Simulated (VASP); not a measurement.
Set up this calculation in VASP 6.6.1, as the native input.

| Property | Result |
| --- | --- |
| Task | single point |
| Functional | PBEsol |
| Potentials or basis | VASP PAW PBE potentials, release 64 (C, Co) |
| Cutoff | 520 eV |
| k mesh | 2 × 2 × 1 |
| Occupations | gaussian, width 0.02 eV |
| Spin | collinear spin, ferromagnetic start |
| Starting moments | [0.0, 0.0, 0.0, 0.0, 0.0, 0.0, 0.0, 0.0, 0.0, 0.0, 0.0, 0.0, 0.0, 0.0, 0.0, 0.0, 0.0, 0.0, 1.0] μB |
| Dipole correction | no |
| Further INCAR settings | LREAL = Auto; ALGO = Normal; EDIFF = 1e-06; NBANDS = 60 |

The structure of CoC18 lies in POSCAR:

```
CoC18
1.0
    7.3980000000      0.0000000000      0.0000000000
   -3.6990000000      6.4068560000      0.0000000000
    0.0000000000      0.0000000000     12.0000000000
C Co
18 1
Direct
   -0.0029442450     -0.0070991246      0.0871279758
    0.2178991924      0.1048983545      0.0869447221
   -0.0028637224      0.3251527148      0.0865725602
    0.2179233384      0.4346423594      0.0861864652
   -0.0057145481      0.6576607093      0.0869373297
    0.2177613291      0.7695325345      0.0839053691
    0.3295145946     -0.0069658385      0.0839202703
    0.5532751960      0.1053425476      0.0830857302
    0.3292292034      0.3251535312      0.0865785724
    0.5532517418      0.4373933098      0.0865765703
    0.3292150748      0.6572213183      0.0830683591
    0.5529763480      0.7695351251      0.0839156146
    0.6647334467     -0.0069632251      0.0839141642
    0.8882029903      0.1048983558      0.0869373368
    0.6645619278      0.3279122019      0.0861927526
    0.8853466297      0.4373946873      0.0865711359
    0.6645870388      0.6576602836      0.0869446567
    0.8854283888      0.7696508600      0.0871279758
    0.4412344749      0.8812651950      0.2074918390
```

These files were run (other wordings do the same):

INCAR

```
ALGO = Normal ; EDIFF = 1E-6
ENCUT = 520 ; GGA = PS
ISIF = 2 ; ISMEAR = 0
ISPIN = 2 ; LASPH = T
LCHARG = T ; LELF = T
LMAXMIX = 4 ; LORBIT = 11
LREAL = Auto ; LVHAR = T
LWAVE = F ; MAGMOM = 0 0 0 0 0 0 0 0 0 0 0 0 0 0 0 0 0 0 1
NBANDS = 60 ; NELM = 150
PREC = Accurate ; SIGMA = 0.02
```

KPOINTS

```
k-points
0
Gamma
  2 2 1
```

Potentials or basis: VASP PAW PBE potentials, release 64 (C, Co).

The run is started by

```sh
$ cat potpaw_PBE.64/C/POTCAR potpaw_PBE.64/Co/POTCAR > POTCAR
$ mpirun -np 1 vasp_std > vasp.out
```

It gave:

| Quantity | Value |
| --- | --- |
| Largest force | 0.084 eV/Å |
| Net moment | 1.50 μB per cell |
| Site moments | C +0.02, +0.00, +0.01 (each value once); Co +1.18 μB |
| Valence electrons inside the program's atomic spheres | C 2.65, 2.66, 2.64 (each value once); Co 8.32 |

Caveat: the k points lie up to 0.49 Å⁻¹ apart; there is no dipole correction, which matters where the two faces differ; the PAW data sets were made with another functional, which shifts forces and pressure a little.

Run time: 10 min on 1 thread of Intel Xeon 8481C (shared host), peak memory 0.89 GiB.
